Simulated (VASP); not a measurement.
Crystal: SnSe.

```
CELL_PARAMETERS angstrom
0.00000 3.36398 3.36398
3.36398 0.00000 3.36398
3.36398 3.36398 0.00000
ATOMIC_POSITIONS crystal
Sn 0.00000 0.00000 0.00000
Se 0.25000 0.25000 0.25000
```

Base run:

- Program: VASP 6.6.1
- Functional: r2SCAN
- Potentials or basis: VASP PAW PBE potentials, release 64 (Sn_d, Se)
- Cutoff: 550 eV
- k mesh: 6 × 6 × 6
- Occupations: fermi-dirac, width 0.02 eV
- Spin: no spin polarisation

Its results: band gap on the k mesh 0.22 eV (least direct gap 0.74 eV); pressure 0.0 GPa.

The run is repeated on the same cell with these changes: functional from r2SCAN to PBE; cutoff from 550 eV to 500 eV. What comes out?

Band gap on the k mesh 0.15 eV (least direct gap 0.64 eV); pressure 0.8 GPa.

Caveats: the structure was generated, so it needn't be the stable form of SnSe; semilocal functionals underestimate gaps, and a narrow one can read as zero; spin-orbit coupling is left out, which moves the levels of the heavy elements; the PAW data sets were made with another functional, which shifts forces and pressure a little (at least some runs).

A k mesh can miss the band edges.

Wall time of the runs with 2 atoms in the input: PBE single point, 46 s on one MPI rank of Intel Xeon 8481C; r2SCAN single point, 93 s on one MPI rank of Intel Xeon (Emerald Rapids). Launch command: `mpirun -np 1 vasp_std > vasp.out`. The times give a sense of scale, and aren't a controlled comparison. The hosts were shared, so the times are rough.
